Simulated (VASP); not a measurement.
Write the native input for VASP 6.6.1 that does the following.

- Task: relaxation of the atoms
- Functional: PBE
- Potentials or basis: VASP PAW PBE potentials, release 64 (Si, O)
- Cutoff: 520 eV
- k mesh: 1 × 1 × 2, shifted
- Occupations: fermi-dirac, width 0.01 eV
- Spin: no spin polarisation
- Dipole correction: no
- Further INCAR settings: ALGO = Normal; EDIFF = 1e-07; ISYM = 0; IBRION = 2; EDIFFG = -0.03; NSW = 100

The structure of SiO2 lies in POSCAR:

```
SiO2
1.0
   -2.5092378800      4.3461275100      5.5095130900
    5.0184757700      0.0000000000      5.5095130900
    2.5092378850      4.3461275050      0.0000000000
Si O
6 12
Direct
    0.4048792500      0.9284540800      0.0715459200
    0.9048792500      0.4284540800      0.5715459200
    0.0000000000      0.0000000000      0.5235748300
    0.5000000000      0.5000000000      0.0235748300
    0.0951207500      0.5715459200      0.9048792500
    0.5951207500      0.0715459200      0.4048792500
    0.0622855700      0.4766923700      0.6816869900
    0.5622855700      0.9766923700      0.1816869900
    0.0641693600      0.8081419100      0.7774512800
    0.5641693600      0.3081419100      0.2774512800
    0.1820119800      0.0236326200      0.2323948200
    0.6820119800      0.5236326200      0.7323948200
    0.3179880200      0.4763673800      0.9380394300
    0.8179880200      0.9763673800      0.4380394300
    0.4358306400      0.6918580900      0.1497625600
    0.9358306400      0.1918580900      0.6497625600
    0.4377144300      0.0233076300      0.7206649300
    0.9377144300      0.5233076300      0.2206649300
```

The input as run:

INCAR

```
PREC = Accurate ; ENCUT = 520
EDIFF = 1E-7 ; ISMEAR = -1
SIGMA = 0.01 ; LREAL = F
LASPH = T ; NELM = 120
ALGO = Normal ; ISIF = 2
LWAVE = F ; LCHARG = F
GGA = PE ; IBRION = 2
NSW = 100 ; EDIFFG = -0.03
ISYM = 0 ; GGA_COMPAT = F
NELMIN = 4
```

KPOINTS

```
Automatic mesh
0
Gamma
  1 1 2
  0.25 0.25 0.25
```

Potentials or basis: VASP PAW PBE potentials, release 64 (Si, O).

Launch:

```sh
$ cat potpaw_PBE.64/Si/POTCAR potpaw_PBE.64/O/POTCAR > POTCAR
$ mpirun -np 1 vasp_std > vasp.out
```

Results of the run:

```yaml
Pressure_after_relaxing: 0.1 GPa
Largest_force_after_relaxing: 0.018 eV/Å
Band_gap_on_the_k_mesh: 6.19 eV
```

Caveat: the relaxation stopped at its first step, so nothing moved; a shifted mesh leaves out Γ, where band edges can lie.

Wall time 90 s on 1 thread of Intel Xeon 8259CL (shared host), peak memory 0.31 GiB.
